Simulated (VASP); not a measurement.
Crystal: NaGeCl3.

```
Na Ge Cl
1.0
     5.19087    0.00000    0.00000
     0.00000    5.19087    0.00000
     0.00000    0.00000    5.19087
Na Ge Cl
1 1 3
Direct
  0.00000 0.00000 0.00000
  0.50000 0.50000 0.50000
  0.50000 0.50000 0.00000
  0.50000 0.00000 0.50000
  0.00000 0.50000 0.50000
```

Base run:

* Program: VASP 6.6.1
* Functional: PBE
* Potentials or basis: VASP PAW PBE potentials, release 64 (Na_pv, Ge_d, Cl)
* Cutoff: 500 eV
* k mesh: 5 × 5 × 5
* Occupations: gaussian, width 0.01 eV
* Spin: no spin polarisation

Its results: band gap on the k mesh 2.16 eV (least direct gap 2.20 eV); pressure 0.3 GPa.

**Question.** The run is repeated on the same cell with these changes: k mesh from 5 × 5 × 5 to 4 × 4 × 4. What comes out?

**Answer.** Band gap on the k mesh 0.66 eV; pressure 0.7 GPa.

Caveats: an odd mesh through Γ misses points on the zone boundary, where band edges can lie (at least some runs).

Time and hardware: of two timed runs behind this (PBE single point; inputs of 5 atoms), the shorter took 30 s of wall time and the longer 72 s, on one MPI rank of Intel Xeon 8481C. Launch command: `mpirun -np 1 vasp_std > vasp.out`. The hosts were shared with other jobs, which can slow a run.
